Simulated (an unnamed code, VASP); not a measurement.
# One calculation of Ba, two programs

INCAR

```
SYSTEM = Ba
PREC = Accurate
ENCUT = 600
EDIFF = 1E-6
ISMEAR = 0
SIGMA = 0.1
LREAL = .False.
LASPH = .True.
NELM = 80
ALGO = Normal
ISIF = 3
LWAVE = .False.
LCHARG = .False.
GGA = PE
IVDW = 12
IBRION = 2
NSW = 100
EDIFFG = -0.005
```

File KPOINTS:

```
regular mesh
0
Gamma
  12 12 12
  0 0 0
```

POSCAR

```
Ba
1.0
   -2.4750000000      2.4750000000      2.4750000000
    2.4750000000     -2.4750000000      2.4750000000
    2.4750000000      2.4750000000     -2.4750000000
Ba
1
Direct
    0.0000000000      0.0000000000      0.0000000000
```

Input for the unnamed code:

```yaml
crystal:
  lattice:
    - [-2.475, 2.475, 2.475]
    - [2.475, -2.475, 2.475]
    - [2.475, 2.475, -2.475]
  atoms:
    - { symbol: Ba, position: [0.0, 0.0, 0.0] }
basis:
  ecutwfc: 420
kpoints:
  mp_grid: { grid: [12, 12, 12] }
hamiltonian:
  xc: pbe
  dispersion: d3bj
scf:
  occupations: { method: gaussian, width: 0.1 }
output:
  forces: true
  stress: true
  eigenvalues: true
  write_density: true
  write_potential: true
  elf: true
  volumetric_format: npy
relax:
  adjacent_minimum: "off"
  f_tol: 0.005
  max_steps: 80
  cell: { stress_tol: 0.05 }
```

Alike in both runs: task relaxation of cell and atoms; functional PBE; dispersion D3(BJ); k mesh 12 × 12 × 12; occupations gaussian, width 0.1 eV; no spin polarisation.

|  | VASP | unnamed code |
| --- | --- | --- |
| version | VASP 6.6.1 | unnamed code |
| potentials or method | VASP PAW PBE potentials, release 64 (Ba_sv) | scalar-relativistic, plane waves, PAW |
| plane-wave cutoff (eV) | 600 | 420 |
| valence electrons in the cell | 10 | 10 |

The unnamed code gave:

| Quantity | Value |
| --- | --- |
| gap on the k mesh at the Fermi level, each at its own relaxed structure (eV) | none |
| relaxed volume (Å³/atom) | 59.49 |
| relaxed length of the cell vector where the two differ most in proportion (Å) | 4.259 |

Task: Estimate VASP's values.

Result: gap on the k mesh at the Fermi level, each at its own relaxed structure (eV): none; relaxed volume (Å³/atom): 59.96; relaxed length of the cell vector where the two differ most in proportion (Å): 4.271.

A gap of «none» marks a metal or a gap that the smearing closes.

Spin-orbit coupling is off throughout.

How long it took:

- unnamed code: 14 s of wall time on 1 thread of an Intel Xeon at 2.3 GHz, started by `dft run input.yaml --threads 1 --pin off --max-ram 3072MiB --backend cpu --events-out ev --progress --plain --runs-dir out`.

Each time is that of a single run on a shared host, so it is rough. The unnamed code's time covers its whole relaxation, of 4 steps. The unnamed code was a development build.
